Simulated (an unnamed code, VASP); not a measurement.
**Cd in VASP and in the unnamed code**

File INCAR:

```
SYSTEM = Cd
PREC = Accurate
ENCUT = 520
EDIFF = 1E-8
ISMEAR = -1
SIGMA = 0.05
LREAL = .False.
LASPH = .True.
NELM = 80
ALGO = Normal
ISIF = 2
LWAVE = .False.
LCHARG = .False.
GGA = PE
LEFG = .True.
NBANDS = 19
```

KPOINTS

```
Automatic mesh
0
Gamma
  14 14 7
  0 0 0
```

The input POSCAR:

```
Cd
1.0
    2.9386125390      0.0000000000      0.0000000000
   -1.4693062694      2.5449131106      0.0000000000
    0.0000000000      0.0000000000      5.5417265038
Cd
2
Direct
    0.3333333333      0.6666666667      0.2500000000
    0.6666666667      0.3333333333      0.7500000000
```

Input for the unnamed code:

```yaml
crystal:
  lattice:
    - [2.938612539, 0.0, 0.0]
    - [-1.4693062694, 2.5449131106, 0.0]
    - [0.0, 0.0, 5.5417265038]
  atoms:
    - { symbol: Cd, position: [0.3333333333, 0.6666666667, 0.25] }
    - { symbol: Cd, position: [0.6666666667, 0.3333333333, 0.75] }
kpoints:
  mp_grid: { grid: [14, 14, 7] }
scf:
  occupations: { method: fermi_dirac, width: 0.05 }
hamiltonian:
  xc: pbe
  pseudopotentials: { kind: paw }
output:
  forces: true
  stress: true
  eigenvalues: true
  efg: { contact_densities: true }
  write_density: true
  write_potential: true
  elf: true
  volumetric_format: npy
```

Change from the starting cell: volume scaled by 0.96, PAW files.

Alike in both runs: task electric field gradients; functional PBE; k mesh 14 × 14 × 7; occupations fermi-dirac, width 0.05 eV; no spin polarisation.

|  | VASP | unnamed code |
| --- | --- | --- |
| version | VASP 6.6.1 | unnamed code |
| potentials or method | VASP PAW PBE potentials, release 64 (Cd) | PAW with the unnamed code's default frozen-core files, scalar-relativistic |
| plane-wave cutoff (eV) | 520 | 420 |
| valence electrons in the cell | 24 | 40 |

```csv
,VASP,unnamed code,unnamed code less VASP
pressure (GPa),6.3,5.8,-0.42
"traceless stress, the component that is largest in VASP (GPa)",-1.95,-1.77,+0.180
size of Vzz on the site where it differs most (V/Å²),87.7,80.8,-6.82
```

VASP's potentials hold 24 valence electrons a cell and the unnamed code's 40, so a difference there can come from the potentials and not from the codes.

Cost of the runs:

- unnamed code: 6.8 s of wall time on 1 thread of an Arm Neoverse V1, started by `dft run input.yaml --threads 1 --pin off --max-ram 3072MiB --backend cpu --events-out ev --progress --plain --runs-dir out`.

Each time is that of a single run on a shared host, so it is rough. A time includes anything else that the run computed. The unnamed code was a development build.
